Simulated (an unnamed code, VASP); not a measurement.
**Two plane-wave programs on Al**

INCAR

```
PREC = Accurate ; ENCUT = 600
EDIFF = 1E-7 ; ISMEAR = -1
SIGMA = 0.1 ; LREAL = False
LASPH = True ; NELM = 80
ALGO = Normal ; ISIF = 3
LWAVE = False ; LCHARG = False
GGA = RE ; IBRION = 2
NSW = 80 ; EDIFFG = -0.01
```

Contents of KPOINTS:

```
Automatic mesh
0
Gamma
  10 10 10
```

File POSCAR:

```
Al
1.0
    0.0000000000      2.8194727963      2.8194727963
    2.8194727963      0.0000000000      2.8194727963
    2.8194727963      2.8194727963      0.0000000000
Al
2
Direct
    0.1250000000      0.1250000000      0.1250000000
    0.8750000000      0.8750000000      0.8750000000
```

Input for the unnamed code:

```yaml
crystal:
  lattice:
    - [0.0, 2.8194727963, 2.8194727963]
    - [2.8194727963, 0.0, 2.8194727963]
    - [2.8194727963, 2.8194727963, 0.0]
  atoms:
    - { symbol: Al, position: [0.125, 0.125, 0.125] }
    - { symbol: Al, position: [0.875, 0.875, 0.875] }
hamiltonian:
  xc: revpbe
  pseudopotentials:
    kind: paw
    paw:
      Al: "pseudopotentials/Al.paw"
basis:
  ecutwfc: 420
  fft_grid_basis: typed
kpoints:
  mp_grid: { grid: [10, 10, 10], shift: [0, 0, 0] }
magnetization:
  spin_polarized: false
scf:
  occupations: { method: fermi_dirac, width: 0.1 }
relax:
  max_steps: 60
  f_tol: 0.01
  cell: {}
output:
  write_density: true
  write_potential: true
  elf: true
  volumetric_format: npy
```

Alike in both runs: task relaxation of cell and atoms; functional revPBE; k mesh 10 × 10 × 10; occupations fermi-dirac, width 0.1 eV; no spin polarisation.

```csv
,VASP,unnamed code
version,VASP 6.6.1,unnamed code
potentials or method,"VASP PAW PBE potentials, release 64 (Al), cutoff 600 eV","plane waves (420 eV) with PAW, scalar-relativistic"
valence electrons in the cell,6,6
```

|  | VASP | unnamed code | unnamed code less VASP |
| --- | --- | --- | --- |
| relaxed volume (Å³/atom) | 28.13 | 28.16 | +0.035 |
| relaxed cell length with the largest relative difference (Å) | 4.301 | 4.303 | +0.0018 |

VASP's potentials were made for PBE, not for revPBE.

Noted on VASP's run: the volume moved by over 15 %.
